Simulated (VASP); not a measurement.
Write the native input for VASP 6.6.1 that does the following.

```
Task                   : single point
Functional             : PBE
Potentials or basis    : VASP PAW PBE potentials, release 64 (Cr_pv)
Cutoff                 : 520 eV
k mesh                 : 15 × 15 × 15
Occupations            : fermi-dirac, width 0.3 eV
Spin                   : no spin polarisation
Dipole correction      : no
Further INCAR settings : ALGO = Normal; EDIFF = 1e-06; NBANDS = 12
```

The structure of Cr lies in POSCAR:

```
Cr
1.0
   -1.4243177237      1.4243177237      1.4243177237
    1.4243177237     -1.4243177237      1.4243177237
    1.4243177237      1.4243177237     -1.4243177237
Cr
1
Direct
    0.0000000000      0.0000000000      0.0000000000
```

These files were run (other wordings do the same):

INCAR

```
ALGO     = Normal         # electronic algorithm
EDIFF    = 1E-6           # SCF threshold, eV
ENCUT    = 520            # plane-wave cutoff, eV
GGA      = PE             # functional
ISIF     = 2              # what is computed and relaxed
ISMEAR   = -1             # smearing method
LASPH    = True           # aspherical terms in the spheres
LCHARG   = True           # write CHGCAR
LELF     = True           # ELF
LREAL    = False          # projectors in reciprocal space
LVHAR    = True         
LWAVE    = False          # write WAVECAR
NBANDS   = 12             # bands
NELM     = 100            # most SCF steps
PREC     = Accurate       # precision mode
SIGMA    = 0.3            # smearing width, eV
```

KPOINTS

```
k-points
0
Gamma
  15 15 15
```

Potentials or basis: VASP PAW PBE potentials, release 64 (Cr_pv).

Run with:

```console
$ cat potpaw_PBE.64/Cr_pv/POTCAR > POTCAR
$ mpirun -np 1 vasp_std > vasp.out
```

Results of the run:

```json
{
  "Pressure": "1.9 GPa",
  "Band gap on the k mesh": "zero (band 6 reaches 13.34 eV, above the bottom of band 7 at 10.10 eV)"
}
```

Caveat: the run has no spin polarisation.

Wall time 8.6 s on 1 thread of Intel Xeon 6975P-C (shared host), peak memory 0.13 GiB.
